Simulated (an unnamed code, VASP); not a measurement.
## One calculation of Cs2SnW3, two programs

```
CELL_PARAMETERS angstrom
5.39449 0.00000 0.00000
-2.69724 4.67176 0.00000
0.00000 0.00000 12.77719
ATOMIC_POSITIONS crystal
Cs 0.00000 0.00000 0.77311
Cs 0.00000 0.00000 0.22689
Sn 0.00000 0.00000 0.50000
W 0.50000 0.00000 0.50000
W 0.00000 0.50000 0.50000
W 0.50000 0.50000 0.50000
```

Alike in both runs: functional PBE; k mesh 6 × 6 × 4; occupations gaussian, width 0.1 eV; no spin polarisation.

The unnamed code relaxed the structure, and its values are those at the end. VASP's run is a single point on that final structure, the one shown.

```csv
,VASP,unnamed code
version,VASP 6.6.1,unnamed code
potentials or method,"VASP PAW PBE potentials, release 64 (Cs_sv, Sn_d, W_sv)","scalar-relativistic, plane waves, PAW"
plane-wave cutoff (eV),520,420
valence electrons in the cell,74,74
```

The unnamed code gave:

* gap on the k mesh at the Fermi level (eV): none
* pressure (GPa): 0.0
* rms of the force components (eV/Å): 0.000

Problem. What did VASP give for the same quantities?

Solution. gap on the k mesh at the Fermi level (eV): none; pressure (GPa): 0.1; rms of the force components (eV/Å): 0.003.

A gap of «none» marks a metal or a gap that the smearing closes.

Neither program's run includes spin-orbit coupling.

Time and hardware:

|  | unnamed code | VASP |
| --- | --- | --- |
| wall time | 28 s | not given |
| run on | 3 threads | 1 core |
| processor | Arm Neoverse V2 | Intel Xeon 6975P-C (Granite Rapids) |
| launch command | `dft run input.yaml --threads 3 --pin off --max-ram 7680MiB --backend cpu --events-out ev --progress --plain --runs-dir out` | `mpirun -np 1 vasp_std > vasp.out` |

Each time is that of a single run on a shared host, so it is rough. The unnamed code's time covers its whole relaxation, of 5 steps. The unnamed code was a development build.
